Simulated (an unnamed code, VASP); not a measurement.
# One calculation of CsIr2, two programs

The input INCAR:

```
SYSTEM = CsIr2
PREC = Accurate ; ENCUT = 520
EDIFF = 1E-6 ; ISMEAR = 0
SIGMA = 0.1 ; LREAL = .FALSE.
LASPH = .TRUE. ; NELM = 60
ALGO = Normal ; ISIF = 2
LWAVE = .FALSE. ; LCHARG = .FALSE.
GGA = PE ; NBANDS = 36
```

The input KPOINTS:

```
regular mesh
0
G
  4 4 4
  0 0 0
```

POSCAR

```
CsIr2
1.0
    0.0000000000      4.1777568094      4.1777568094
    4.1777568094      0.0000000000      4.1777568094
    4.1777568094      4.1777568094      0.0000000000
Cs Ir
2 4
Direct
    0.0000000000      0.0000000000      0.0000000000
    0.2500000000      0.2500000000      0.2500000000
    0.6250000000      0.6250000000      0.6250000000
    0.1250000000      0.6250000000      0.6250000000
    0.6250000000      0.6250000000      0.1250000000
    0.6250000000      0.1250000000      0.6250000000
```

Input for the unnamed code:

```yaml
crystal:
  lattice:
    - [0.0, 4.1777568094, 4.1777568094]
    - [4.1777568094, 0.0, 4.1777568094]
    - [4.1777568094, 4.1777568094, 0.0]
  atoms:
    - { symbol: Cs, position: [0.0, 0.0, 0.0] }
    - { symbol: Cs, position: [0.25, 0.25, 0.25] }
    - { symbol: Ir, position: [0.625, 0.625, 0.625] }
    - { symbol: Ir, position: [0.125, 0.625, 0.625] }
    - { symbol: Ir, position: [0.625, 0.625, 0.125] }
    - { symbol: Ir, position: [0.625, 0.125, 0.625] }
basis:
  ecutwfc: 420
kpoints:
  mp_grid: { grid: [4, 4, 4] }
hamiltonian:
  xc: pbe
scf:
  occupations: { method: gaussian, width: 0.1 }
  lower_state_search: "off"
output:
  forces: true
  stress: true
  eigenvalues: true
```

Alike in both runs: task single point; functional PBE; k mesh 4 × 4 × 4; occupations gaussian, width 0.1 eV; no spin polarisation.

```csv
,VASP,unnamed code
version,VASP 6.6.1,unnamed code
potentials or method,"VASP PAW PBE potentials, release 64 (Cs_sv, Ir)","scalar-relativistic, plane waves, PAW"
plane-wave cutoff (eV),520,420
valence electrons in the cell,54,86
```

```csv
,VASP,unnamed code,unnamed code less VASP
gap on the k mesh at the Fermi level (eV),none,none,-
pressure (GPa),-8.9,-9.2,-0.35
```

A gap of «none» marks a metal or a gap that the smearing closes. The functional is the same, so the differences come from potentials, cutoffs and numerics. VASP's potentials hold 54 valence electrons a cell and the unnamed code's 86, so a difference there can come from the potentials and not from the codes.

Spin-orbit coupling is off throughout.

Time and hardware:

|  | unnamed code | VASP |
| --- | --- | --- |
| wall time | 3.6 s | not given |
| run on | 1 thread | 1 core |
| processor | Arm Neoverse V2 | Intel Xeon Platinum 8259CL (Skylake/Cascade Lake) |
| launch command | `dft run input.yaml --threads 1 --pin off --max-ram 2560MiB --backend cpu --events-out ev --progress --plain --runs-dir out` | `mpirun -np 1 vasp_std > vasp.out` |

Each run was timed once on a shared host, so it is rough. A time includes anything else that the run computed. The unnamed code was a development build. These times show the scale of the cost.
